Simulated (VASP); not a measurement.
# Ru: single point with r2SCAN

Ru:

```xyz
2
Lattice="2.6694 0.0000 0.0000 -1.3347 2.3117 0.0000 0.0000 0.0000 4.2004" Properties=species:S:1:pos:R:3 pbc="T T T"
Ru    0.0000    1.5412    1.0501
Ru    1.3347    0.7706    3.1503
```

* Program: VASP 6.6.1
* Task: single point
* Functional: r2SCAN
* Potentials or basis: VASP PAW PBE potentials, release 64 (Ru_pv)
* Cutoff: 550 eV
* k mesh: 22 × 22 × 12
* Occupations: fermi-dirac, width 0.1 eV
* Spin: no spin polarisation

| Item | Value |
| --- | --- |
| Pressure | 17.0 GPa |
| Band gap on the k mesh | zero (bands 14 and 15 overlap by 3.59 eV) |

Stress tensor (GPa, compression positive):
```
16.30  0.00  0.00
 0.00 16.30  0.00
 0.00  0.00 18.51
```

Levels at points of the mesh, in eV from the Fermi level:
```tsv
k point	band 12	band 13	band 14	band 15	band 16	band 17
(0.00, 0.00, 0.00)	-2.15	-2.15	-1.62	-1.62	1.30	1.30
(0.50, 0.00, 0.00)	-1.98	-1.66	1.55	2.03	2.16	4.48
(0.00, 0.00, 0.50)	-3.12	-2.96	-2.96	0.60	0.60	0.60
(0.50, 0.00, 0.50)	-1.23	0.49	0.49	1.85	1.85	3.72
```

Run time: 9.4 min on 1 thread of Oxide Virtual Turin-like Processor, with other jobs on the host, peak memory 0.25 GiB.

Caveat: the cell stands under pressure; the PAW data sets were made with another functional, which shifts forces and pressure a little.
